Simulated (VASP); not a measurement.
# Sn (Fd-3m) in VASP: a series of runs, part 2 of 2

VASP 6.6.1. The steps go on from the part before.

### Step 3. Single point, LDA

Contents of INCAR:

```
  PREC = Accurate
  ENCUT = 500
  EDIFF = 1E-6
  ISMEAR = -1
  SIGMA = 0.1
  LREAL = F
  LASPH = T
  NELM = 120
  ALGO = Normal
  ISIF = 2
  LWAVE = F
  LCHARG = F
  NBANDS = 21
  GGA_COMPAT = F
```

Contents of KPOINTS:

```
Automatic mesh
0
Gamma
  10 10 10
```

Contents of POSCAR:

```
Sn
1.0
    0.0000000000      3.2377673263      3.2377673263
    3.2377673263      0.0000000000      3.2377673263
    3.2377673263      3.2377673263      0.0000000000
Sn
2
Direct
    0.5000000000      0.5000000000      0.5000000000
    0.7500000000      0.7500000000      0.7500000000
```

Potentials or basis: VASP PAW LDA potentials, release 64 (Sn_d).

Run with:

```sh
$ cat potpaw_LDA.64/Sn_d/POTCAR > POTCAR
$ mpirun -np 1 vasp_std > vasp.out
```

OUTCAR:

```text
PREC = Accurate
   ENCUT = 500
   EDIFF = 1E-6
   ISMEAR = -1
   LREAL = F
   LASPH = T
   NELM = 120
   ISIF = 2

 ion  position               nearest neighbor table
   1  0.500  0.500  0.500-   2 2.80   2 2.80   2 2.80   2 2.80
   2  0.750  0.750  0.750-   1 2.80   1 2.80   1 2.80   1 2.80

  LATTYP: Found a face centered cubic cell.
 ALAT       =     6.4755346526

  Lattice vectors:

 A1 = (   0.0000000000,   3.2377673263,   3.2377673263)
 A2 = (   3.2377673263,   0.0000000000,   3.2377673263)
 A3 = (   3.2377673263,   3.2377673263,   0.0000000000)

Analysis of symmetry for initial positions (statically):
=====================================================================
 Subroutine PRICEL returns:
 Original cell was already a primitive cell.

 Routine SETGRP: Setting up the symmetry group for a
 face centered cubic supercell.

 Subroutine GETGRP returns: Found 48 space group operations
 (whereof 24 operations were pure point group operations)
 out of a pool of 48 trial point group operations.

The static configuration has the point symmetry T_d .
 The point group associated with its full space group is O_h .

Analysis of symmetry for dynamics (positions and initial velocities):
=====================================================================
 Subroutine PRICEL returns:
 Original cell was already a primitive cell.

 Routine SETGRP: Setting up the symmetry group for a
 face centered cubic supercell.

 Subroutine GETGRP returns: Found 48 space group operations
 (whereof 24 operations were pure point group operations)
 out of a pool of 48 trial point group operations.

The dynamic configuration has the point symmetry T_d .
 The point group associated with its full space group is O_h .

 Subroutine INISYM returns: Found 48 space group operations
 (whereof 24 operations are pure point group operations),
 and found     1 'primitive' translations

----------------------------------------------------------------------------------------

                                     Primitive cell

  volume of cell :      67.8839

  direct lattice vectors                    reciprocal lattice vectors
     0.000000000  3.237767326  3.237767326    -0.154427403  0.154427403  0.154427403
     3.237767326  0.000000000  3.237767326     0.154427403 -0.154427403  0.154427403
     3.237767326  3.237767326  0.000000000     0.154427403  0.154427403 -0.154427403

  length of vectors
     4.578894465  4.578894465  4.578894465     0.267476108  0.267476108  0.267476108

  position of ions in fractional coordinates (direct lattice)
     0.500000000  0.500000000  0.500000000
     0.750000000  0.750000000  0.750000000

  ion indices of the primitive-cell ions
   primitive index   ion index
                 1           1
                 2           2

----------------------------------------------------------------------------------------

 KPOINTS: Automatic mesh

Automatic generation of k-mesh.
 Grid dimensions read from file:
 generate k-points for:   10   10   10

 Generating k-lattice:

  Cartesian coordinates                     Fractional coordinates (reciprocal lattice)
    -0.015442740  0.015442740  0.015442740     0.100000000  0.000000000  0.000000000
     0.015442740 -0.015442740  0.015442740     0.000000000  0.100000000  0.000000000
     0.015442740  0.015442740 -0.015442740     0.000000000  0.000000000  0.100000000

  Length of vectors
     0.026747611  0.026747611  0.026747611

  Shift w.r.t. Gamma in fractional coordinates (k-lattice)
     0.000000000  0.000000000  0.000000000

 Subroutine IBZKPT returns following result:
 ===========================================

 Found     47 irreducible k-points:

 Following reciprocal coordinates:
            Coordinates               Weight
  0.000000  0.000000  0.000000      1.000000
  0.100000  0.000000  0.000000      8.000000
  0.200000  0.000000  0.000000      8.000000
  0.300000  0.000000  0.000000      8.000000
  0.400000  0.000000  0.000000      8.000000
  0.500000  0.000000  0.000000      4.000000
[... 16 lines left out ...]
  0.300000  0.300000  0.000000      6.000000
  0.400000  0.300000  0.000000     24.000000
 [... further k-points ...]
   k-points           NKPTS =     47   k-points in BZ     NKDIM =     47   number of bands    NBANDS=     21
   number of dos      NEDOS =    301   number of ions     NIONS =      2
   total plane-waves  NPLWV =  46656
   dimension x,y,z NGX =    36 NGY =   36 NGZ =   36
   dimension x,y,z NGXF=    72 NGYF=   72 NGZF=   72
   ions per type =               2
   NGX,Y,Z   is equivalent  to a cutoff of  13.07, 13.07, 13.07 a.u.
   NGXF,Y,Z  is equivalent  to a cutoff of  26.14, 26.14, 26.14 a.u.
 SYSTEM =  unknown system
   PREC   = accura    normal or accurate (medium, high low for compatibility)
   ISTART =      0    job   : 0-new  1-cont  2-samecut
   ICHARG =      2    charge: 1-file 2-atom 10-const
   ISPIN  =      1    spin polarized calculation?
   LNONCOLLINEAR =      F non collinear calculations
   LSORBIT =      F    spin-orbit coupling
   LASPH  =      T    aspherical Exc in radial PAW
   ENCUT  =  500.0 eV  36.75 Ry    6.06 a.u.   8.35  8.35  8.35*2*pi/ulx,y,z
   NELM   =    120;   NELMIN=  2; NELMDL= -5     # of ELM steps
   EDIFF  = 0.1E-05   stopping-criterion for ELM
   LREAL  =      F    real-space projection
   EDIFFG = 0.1E-04   stopping-criterion for IOM
   NSW    =      0    number of steps for IOM
   IBRION =     -1    ionic relax: 0-MD 1-quasi-New 2-CG
   NFREE  =      0    steps in history (QN), initial steepest desc. (CG)
   ISIF   =      2    stress and relaxation
   ISYM   =      2    0-nonsym 1-usesym 2-fastsym
   POTIM  = 0.5000    time-step for ionic-motion
   TEBEG  =    0.0;   TEEND  =   0.0 temperature during run
   PSTRESS=    0.0 pullay stress
   NELECT =      28.0000    total number of electrons
   NUPDOWN=      -1.0000    fix difference up-down
   EMIN   =  10.00;   EMAX   =-10.00  energy-range for DOS
   EFERMI =   0.00;   METHOD = LEGACY
   ISMEAR =    -1;   SIGMA  =   0.10  broadening in eV -4-tet -1-fermi 0-gaus
   EFERMI_NEDOS =   21; number of points for ismear=-14 and -15
   IALGO  =     38    algorithm
   IMIX   =      4    mixing-type and parameters
     AMIX     =   0.40;   BMIX     =  1.00
     AMIX_MAG =   1.60;   BMIX_MAG =  1.00
  volume/ion in A,a.u.               =      33.94       229.05
  Fermi-wavevector in a.u.,A,eV,Ry     =   1.218630  2.302877 20.205456  1.485059
  Thomas-Fermi vector in A             =   2.353910
   LORBIT       =      0    0 simple, 1 ext, 2 COOP (PROOUT), +10 PAW based schemes
   GGA     = CA    functional components
   LHFCALC =     F    Hartree Fock is set to
   AEXX    =    0.0000 exact exchange contribution
   IVDW    =     0    specifies the selected vdW correction
   LEPSILON=     F    determine dielectric tensor
   LRPA    =     F    only Hartree local field effects (RPA)
 non-spin polarized calculation
  energy-cutoff  :      500.00
  volume of cell :       67.88
 maximum number of plane-waves:      1759
 NGX is ok and might be reduce to    36

 number of electron      28.0000006 magnetization

 Free energy of the ion-electron system (eV)
  ---------------------------------------------------
  ext. energy  EPLUGINS =         0.00000000
  ---------------------------------------------------
  free energy    TOTEN  =        -8.94377765 eV

  energy without entropy =       -8.93706363  energy(sigma->0) =       -8.94042064

 E-fermi :   5.4275     XC(G=0):  -9.2227

 val. band max:        5.4105533344   @ k =   0.4000   0.0000   0.0000
 cond. band min:       5.5210647646   @ k =   0.0000   0.0000   0.0000
 fundamental gap:      0.1105114302
 Fermi energy:         5.4275476551

 k-point     1 :       0.0000    0.0000    0.0000
  band No.  band energies     occupation
      1     -16.1917      2.00000
      2     -16.1917      2.00000
      3     -16.1917      2.00000
      4     -16.1292      2.00000
      5     -16.1292      2.00000
      6     -15.8116      2.00000
[... 13 lines left out ...]
     20      13.4913      0.00000
     21      13.4914      0.00000
[... 529 lines left out ...]
 k-point    24 :       0.4000    0.3000    0.0000
  band No.  band energies     occupation
      1     -16.2422      2.00000
      2     -16.2350      2.00000
      3     -16.1613      2.00000
      4     -16.0381      2.00000
      5     -16.0047      2.00000
      6     -15.9751      2.00000
[... 13 lines left out ...]
     20      14.6431      0.00000
     21      14.9384      0.00000

 [... further k-points ...]

------------------------ aborting loop because EDIFF is reached ----------------------------------------

  FORCE on cell =-STRESS in cart. coord.  units (eV):
  Direction    XX          YY          ZZ          XY          YZ          ZX
  --------------------------------------------------------------------------------------
  -------------------------------------------------------------------------------------
  Total        0.0031843      0.0031843      0.0031843     -0.0000000      0.0000000      0.0000000
  in kB        0.0751551      0.0751551      0.0751551     -0.0000000      0.0000000      0.0000000
  external PRESSURE =       0.0751551 kB  Pullay stress =       0.0000000 kB

 VOLUME and BASIS-vectors are now :
 -----------------------------------------------------------------------------
  energy-cutoff  :      500.00
  volume of cell :       67.88
      direct lattice vectors                 reciprocal lattice vectors
     0.000000000  3.237767326  3.237767326    -0.154427403  0.154427403  0.154427403
     3.237767326  0.000000000  3.237767326     0.154427403 -0.154427403  0.154427403
     3.237767326  3.237767326  0.000000000     0.154427403  0.154427403 -0.154427403

 POSITION                                       TOTAL-FORCE (eV/Angst)
 -----------------------------------------------------------------------------------
      3.23777      3.23777      3.23777         0.000000      0.000000      0.000000
      4.85665      4.85665      4.85665        -0.000000     -0.000000     -0.000000
 -----------------------------------------------------------------------------------
    total drift:                                0.000000      0.000000      0.000000

  FREE ENERGIE OF THE ION-ELECTRON SYSTEM (eV)
  ---------------------------------------------------
  free  energy   TOTEN  =        -8.9437776466 eV

  energy  without entropy=       -8.9370636252  energy(sigma->0) =       -8.94042064
```

OSZICAR:

```text
N       E                     dE             d eps       ncg     rms          rms(c)
DAV:   1     0.231135943890E+03    0.23114E+03   -0.14565E+04  2022   0.191E+03
DAV:   2     0.173399318337E+02   -0.21380E+03   -0.20936E+03  1984   0.450E+02
DAV:   3    -0.819323043870E+01   -0.25533E+02   -0.25374E+02  2294   0.142E+02
DAV:   4    -0.904329743714E+01   -0.85007E+00   -0.84976E+00  2209   0.294E+01
DAV:   5    -0.907184507775E+01   -0.28548E-01   -0.28547E-01  2837   0.532E+00    0.332E+00
DAV:   6    -0.898563607299E+01    0.86209E-01   -0.39362E-02  2535   0.213E+00    0.187E+00
DAV:   7    -0.894311022170E+01    0.42526E-01   -0.60280E-02  2084   0.215E+00    0.146E-01
DAV:   8    -0.894369478625E+01   -0.58456E-03   -0.55697E-03  2295   0.813E-01    0.523E-02
DAV:   9    -0.894377667588E+01   -0.81890E-04   -0.17819E-04  2552   0.100E-01    0.147E-02
DAV:  10    -0.894377731381E+01   -0.63793E-06   -0.11806E-05  2570   0.340E-02    0.380E-03
DAV:  11    -0.894377764659E+01   -0.33277E-06   -0.10188E-06  1754   0.669E-03
   1 F= -.89437776E+01 E0= -.89404206E+01  d E =-.671402E-02
```

stdout:

```text
POSCAR found type information on POSCAR Sn
 POSCAR found :  1 types and       2 ions
 scaLAPACK will be used
 LDA part: xc-table for (Slater(with rela. corr.)+CA(PZ))
 , standard interpolation
 POSCAR, INCAR and KPOINTS ok, starting setup
 FFT: planning ... GRIDC
 FFT: planning ... GRID_SOFT
 FFT: planning ... GRID
 WAVECAR not read
 entering main loop
```

Run time: 59 s. Hardware: 1 thread of Intel Xeon 8481C, shared host; peak memory 0.19 GiB.

What came out:

```yaml
Free_energy: -8.9438 eV
Pressure: 0.0 GPa
Band_gap_on_the_k_mesh: zero (bands 14 and 15 overlap by 0.17 eV)
```

Caveat: spin-orbit coupling is left out, which moves the levels of the heavy elements.

The gap in the log of VASP goes by the Fermi energy; the results here count the filled bands.